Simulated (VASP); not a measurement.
FeO: electric field gradients with PBE

FeO:

```
Fe O
1.0
     0.00000    2.11886    2.11886
     2.11886    0.00000    2.11886
     2.11886    2.11886    0.00000
Fe O
1 1
Direct
  0.00000 0.00000 0.00000
  0.50000 0.50000 0.50000
```

```yaml
Program: VASP 6.6.1
Task: electric field gradients
Functional: PBE
Potentials_or_basis: VASP PAW PBE potentials, release 64 (Fe, O)
Cutoff: 520 eV
k_mesh: 15 × 15 × 15
Occupations: fermi-dirac, width 0.03 eV
Spin: collinear spin, ferromagnetic start
Starting_moments: "[3.0, 0.0] μB"
Dipole_correction: no
Further_INCAR_settings: ALGO = Normal; EDIFF = 1e-08; NBANDS = 18
```

- Pressure: 10.6 GPa
- Band gap on the k mesh: zero (filled and empty bands overlap)
- Net moment: 4.00 μB per cell
- Site moments: Fe +3.61; O +0.31 μB
- Largest electric field gradient by atom: under 0.05 V/Å² on every atom
- Valence electrons inside the program's atomic spheres: Fe 6.82; O 5.02

Levels at points of the mesh, in eV from the Fermi level:
Spin up:
```tsv
k point	band 5	band 6	band 7	band 8	band 9	band 10	band 11	band 12	band 13	band 14
(0.00, 0.00, 0.00)	-3.92	-3.92	-3.92	-3.68	-3.68	0.40	15.66	17.48	17.48	17.48
```
Spin down:
| k point | band 2 | band 3 | band 4 | band 5 | band 6 | band 7 | band 8 | band 9 |
| --- | --- | --- | --- | --- | --- | --- | --- | --- |
| (0.00, 0.00, 0.00) | -3.39 | -3.39 | -3.39 | -0.80 | -0.80 | -0.80 | 0.18 | 0.18 |

Wall time 78 s on 1 thread of Intel(R) Xeon(R) Processor (Emerald Rapids), with other jobs on the host, peak memory 0.19 GiB.

Caveat: the cell stands under pressure; a cell with one magnetic atom can't hold antiferromagnetic order, which such compounds often take; semilocal functionals often make such compounds metallic where correlation or magnetic order opens a gap, which also shifts bond lengths. With open d or f shells a metallic result of PBE can be an artefact of self-interaction; +U or a hybrid may open a gap.
